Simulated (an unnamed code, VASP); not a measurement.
Co: VASP beside the unnamed code

```
Co
1.0
     0.00000    1.75258    1.75258
     1.75258    0.00000    1.75258
     1.75258    1.75258    0.00000
Co
1
Direct
  0.00000 0.00000 0.00000
```

Alike in both runs: task single point; functional LDA; k mesh 18 × 18 × 18; occupations fermi-dirac, width 0.1 eV; no spin polarisation.

```csv
,VASP,unnamed code
version,VASP 6.6.1,unnamed code
potentials or method,"VASP PAW LDA potentials, release 64 (Co), cutoff 520 eV","plane waves (420 eV) with PAW, scalar-relativistic"
valence electrons in the cell,9,17
```

|  | VASP | unnamed code | unnamed code less VASP |
| --- | --- | --- | --- |
| pressure (GPa) | -27.2 | -27.0 | +0.21 |

LDA's correlation is that of Perdew and Zunger in VASP and of Perdew and Wang (1992) in the unnamed code. VASP's potentials hold 9 valence electrons a cell and the unnamed code's 17, so a difference there can come from the potentials and not from the codes.

How long it took:

- unnamed code: 0.93 s of wall time on 2 threads of an Intel Xeon Platinum 8559C (Emerald Rapids).

Each time is that of a single run on a host shared with other jobs, which can slow it. A time includes anything else that the run computed. The unnamed code was a development build. These times show the scale of the cost.
